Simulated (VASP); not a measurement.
# Al (P6/mmm) in VASP: further runs

Runs on Al. Level: revPBE. Tasks: single point.

Program: VASP 6.6.1. These are calculated values, not measurements. Logs are shortened: lines on timing, memory, paths and dates and some standing lists are left out, and cuts for length are marked.

### 1 The cell of the first run

Symmetry: P6/mmm, No. 191, hexagonal system. Conventional cell: a = 4.605 Å, b = 4.605 Å, c = 2.850 Å, α = 90.00°, β = 90.00°, γ = 120.00°. Al (site symmetry 6/mmm) has 14 Al at 2.85 to 3.02 Å within 3.8 Å. Within 3.5 Å of Al (site symmetry -6m2) lie 11 Al at 2.66 to 3.02 Å.

This isn't the form of Al at room conditions, which is fcc.

### 2 Single point, revPBE

Input file INCAR:

```
SYSTEM = Al
  PREC = Accurate
  ENCUT = 520
  EDIFF = 1E-6
  ISMEAR = -1
  SIGMA = 0.1
  LREAL = .False.
  LASPH = .True.
  NELM = 100
  ALGO = Normal
  ISIF = 2
  LWAVE = .False.
  LCHARG = .False.
  GGA = RE
  NBANDS = 12
```

Input file KPOINTS:

```
Automatic mesh
0
Gamma
  8 8 11
  0 0 0
```

Input file POSCAR:

```
Al
1.0
    4.6050276972      0.0000000000      0.0000000000
   -2.3025138486      3.9880709709      0.0000000000
    0.0000000000      0.0000000000      2.8502826887
Al
3
Direct
    0.0000000000      0.0000000000      0.0000000000
    0.3333333333      0.6666666667      0.5000000000
    0.6666666667      0.3333333333      0.5000000000
```

Potentials or basis: VASP PAW PBE potentials, release 64 (Al).

The run is started by

```
> cat potpaw_PBE.64/Al/POTCAR > POTCAR
> mpirun -np 1 vasp_std > vasp.out
```

OUTCAR:

```text
SYSTEM = Al
   PREC = Accurate
   ENCUT = 520
   EDIFF = 1E-6
   ISMEAR = -1
   LREAL = .False.
   LASPH = .True.
   NELM = 100
   ISIF = 2
   GGA = RE

 ion  position               nearest neighbor table
   1  0.000  0.000  0.000-   2 3.02   3 3.02   2 3.02   3 3.02   2 3.02   2 3.02   3 3.02   3 3.02
                             3 3.02   3 3.02   2 3.02   2 3.02
   2  0.333  0.667  0.500-   3 2.66   3 2.66   3 2.66   1 3.02   1 3.02   1 3.02   1 3.02   1 3.02
                             1 3.02
   3  0.667  0.333  0.500-   2 2.66   2 2.66   2 2.66   1 3.02   1 3.02   1 3.02   1 3.02   1 3.02
                             1 3.02

  LATTYP: Found a hexagonal cell.
 ALAT       =     4.6050276972
 C/A-ratio  =     0.6189501727

  Lattice vectors:

 A1 = (   4.6050276972,   0.0000000000,   0.0000000000)
 A2 = (  -2.3025138486,   3.9880709709,   0.0000000000)
 A3 = (   0.0000000000,   0.0000000000,   2.8502826887)

Analysis of symmetry for initial positions (statically):
=====================================================================
 Subroutine PRICEL returns:
 Original cell was already a primitive cell.

 Routine SETGRP: Setting up the symmetry group for a
 hexagonal supercell.

 Subroutine GETGRP returns: Found 24 space group operations
 (whereof 24 operations were pure point group operations)
 out of a pool of 24 trial point group operations.

The static configuration has the point symmetry D_6h.

Analysis of symmetry for dynamics (positions and initial velocities):
=====================================================================
 Subroutine PRICEL returns:
 Original cell was already a primitive cell.

 Routine SETGRP: Setting up the symmetry group for a
 hexagonal supercell.

 Subroutine GETGRP returns: Found 24 space group operations
 (whereof 24 operations were pure point group operations)
 out of a pool of 24 trial point group operations.

The dynamic configuration has the point symmetry D_6h.

 Subroutine INISYM returns: Found 24 space group operations
 (whereof 24 operations are pure point group operations),
 and found     1 'primitive' translations

----------------------------------------------------------------------------------------

                                     Primitive cell

  volume of cell :      52.3459

  direct lattice vectors                    reciprocal lattice vectors
     4.605027697  0.000000000  0.000000000     0.217153960  0.125373897  0.000000000
    -2.302513849  3.988070971  0.000000000     0.000000000  0.250747794  0.000000000
     0.000000000  0.000000000  2.850282689     0.000000000  0.000000000  0.350842393

  length of vectors
[... 92 lines left out ...]
   POTIM  = 0.5000    time-step for ionic-motion
   TEBEG  =    0.0;   TEEND  =   0.0 temperature during run
   PSTRESS=    0.0 pullay stress
   NELECT =       9.0000    total number of electrons
   NUPDOWN=      -1.0000    fix difference up-down
   EMIN   =  10.00;   EMAX   =-10.00  energy-range for DOS
   EFERMI =   0.00;   METHOD = LEGACY
   ISMEAR =    -1;   SIGMA  =   0.10  broadening in eV -4-tet -1-fermi 0-gaus
   EFERMI_NEDOS =   21; number of points for ismear=-14 and -15
   IALGO  =     38    algorithm
   IMIX   =      4    mixing-type and parameters
     AMIX     =   0.40;   BMIX     =  1.00
     AMIX_MAG =   1.60;   BMIX_MAG =  1.00
  volume/ion in A,a.u.               =      17.45       117.75
  Fermi-wavevector in a.u.,A,eV,Ry     =   0.910321  1.720258 11.274939  0.828685
  Thomas-Fermi vector in A             =   2.034470
   LORBIT       =      0    0 simple, 1 ext, 2 COOP (PROOUT), +10 PAW based schemes
   GGA     = RE    functional components
   LHFCALC =     F    Hartree Fock is set to
   AEXX    =    0.0000 exact exchange contribution
   IVDW    =     0    specifies the selected vdW correction
   LEPSILON=     F    determine dielectric tensor
   LRPA    =     F    only Hartree local field effects (RPA)
 non-spin polarized calculation
  energy-cutoff  :      520.00
  volume of cell :       52.35
 maximum number of plane-waves:      1432
 NGX is ok and might be reduce to    36
   NGX = 17   NGY = 17   NGZ = 11

 number of electron       9.0000000 magnetization

 Free energy of the ion-electron system (eV)
  ---------------------------------------------------
  ext. energy  EPLUGINS =         0.00000000
  ---------------------------------------------------
  free energy    TOTEN  =       -10.32764558 eV

  energy without entropy =      -10.27778993  energy(sigma->0) =      -10.30271776

 E-fermi :   7.4985     XC(G=0):  -9.9531

 val. band max:        7.4878346870   @ k =   0.1250   0.0000   0.0909
 cond. band min:       7.5027565355   @ k =   0.2500   0.2500   0.0000
 fundamental gap:      0.0149218486
 Fermi energy:         7.4985329061

 k-point     1 :       0.0000    0.0000    0.0000
  band No.  band energies     occupation
      1      -3.2619      2.00000
      2       5.4922      2.00000
      3       5.4922      2.00000
      4       5.5938      2.00000
      5       5.5938      2.00000
      6       6.2755      1.99999
      7       6.3878      1.99997
      8      13.6447      0.00000
      9      14.6177      0.00000
     10      20.8481      0.00000
     11      21.1110      0.00000
     12      21.1203      0.00000
[... 331 lines left out ...]
 k-point    24 :       0.3750   -0.0000    0.1818
  band No.  band energies     occupation
      1      -1.3632      2.00000
      2       0.9182      2.00000
      3       4.0674      2.00000
      4       4.5083      2.00000
      5       9.7005      0.00000
      6      10.5404      0.00000
      7      10.8970      0.00000
      8      11.9732      0.00000
      9      14.0860      0.00000
     10      14.4386      0.00000
     11      14.8696      0.00000
     12      15.5930      0.00000

 [... further k-points ...]
[... 5 lines left out ...]
  --------------------------------------------------------------------------------------
  -------------------------------------------------------------------------------------
  Total       -0.0387424     -0.0387424     -0.0285852      0.0000000      0.0000000      0.0000000
  in kB       -1.1858073     -1.1858073     -0.8749196      0.0000000      0.0000000      0.0000000
  external PRESSURE =      -1.0821780 kB  Pullay stress =       0.0000000 kB

 VOLUME and BASIS-vectors are now :
 -----------------------------------------------------------------------------
  energy-cutoff  :      520.00
  volume of cell :       52.35
      direct lattice vectors                 reciprocal lattice vectors
     4.605027697  0.000000000  0.000000000     0.217153960  0.125373897  0.000000000
    -2.302513849  3.988070971  0.000000000     0.000000000  0.250747794  0.000000000
     0.000000000  0.000000000  2.850282689     0.000000000  0.000000000  0.350842393

 POSITION                                       TOTAL-FORCE (eV/Angst)
 -----------------------------------------------------------------------------------
      0.00000      0.00000      0.00000        -0.000000      0.000000      0.000000
     -0.00000      2.65871      1.42514         0.000000      0.000000      0.000000
      2.30251      1.32936      1.42514        -0.000000     -0.000000      0.000000
 -----------------------------------------------------------------------------------
    total drift:                               -0.000000     -0.000000     -0.000000

  FREE ENERGIE OF THE ION-ELECTRON SYSTEM (eV)
  ---------------------------------------------------
  free  energy   TOTEN  =       -10.3276455831 eV

  energy  without entropy=      -10.2777899284  energy(sigma->0) =      -10.30271776
```

stdout:

```text
POSCAR found type information on POSCAR Al
 POSCAR found :  1 types and       3 ions
 scaLAPACK will be used
 -----------------------------------------------------------------------------
|                                                                             |
|                                                                             |
|     You enforced a specific xc type in the INCAR file but a different       |
|     I HOPE YOU KNOW WHAT YOU ARE DOING!                                     |
|                                                                             |
 -----------------------------------------------------------------------------

 LDA part: xc-table for (Slater+PW92), standard interpolation
 POSCAR, INCAR and KPOINTS ok, starting setup
 FFT: planning ... GRIDC
 FFT: planning ... GRID_SOFT
 FFT: planning ... GRID
 WAVECAR not read
 entering main loop
```

Run time: 38 s. Hardware: 1 thread of Intel Xeon 8259CL, shared host; peak memory 0.18 GiB.

What came out:

* Free energy: -10.3276 eV
* Pressure: -0.1 GPa
* Band gap on the k mesh: zero (an odd number of electrons rules out a gap without spin polarisation)

Caveat: the PAW data sets were made with another functional, which shifts forces and pressure a little.

[end of part 1 of 2]
